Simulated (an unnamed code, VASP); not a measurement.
# One calculation of BaAuS, two programs

```
Ba Au S
1.0
     3.14200    3.91255    0.00000
     3.14200   -3.91255    0.00000
     0.00000    0.00000   -6.49932
Ba Au S
2 2 2
Cartesian
  3.1420 -0.9938 -4.8745
  3.1420 0.9938 -1.6248
  0.0000 0.0000 0.0000
  0.0000 0.0000 -3.2497
  3.1420 2.2849 -4.8745
  3.1420 -2.2849 -1.6248
```

Alike in both runs: task relaxation of cell and atoms; functional PBE; k mesh 4 × 4 × 3; no spin polarisation.

```csv
,VASP,unnamed code
version,VASP 6.6.1,unnamed code
potentials or method,"VASP PAW PBE potentials, release 64 (Ba_sv, Au_sv_GW, S)",PAW plane waves
plane-wave cutoff (eV),540,500
occupations,"fermi-dirac, width 0.1 eV",fermi-dirac
valence electrons in the cell,70,70
```

|  | VASP | unnamed code | unnamed code less VASP |
| --- | --- | --- | --- |
| gap on the k mesh at the Fermi level, each at its own relaxed structure (eV) | none | none | - |
| relaxed volume (Å³/atom) | 27.48 | 27.69 | +0.216 |
| relaxed length of the cell vector where the two differ most in proportion (Å) | 5.460 | 5.566 | +0.1056 |

A gap of «none» marks a metal or a gap that the smearing closes.

Neither program's run includes spin-orbit coupling.

Cost of the runs:

- unnamed code: 144 s of wall time on 1 thread of an Arm Neoverse V1, started by `dft run input.yaml --threads 1 --pin off --max-ram 2560MiB --backend cpu --events-out ev --progress --plain --runs-dir out`.

Each time is that of a single run on a shared host, so it is rough. The unnamed code's time covers its whole relaxation, of 14 steps. The unnamed code was a development build.
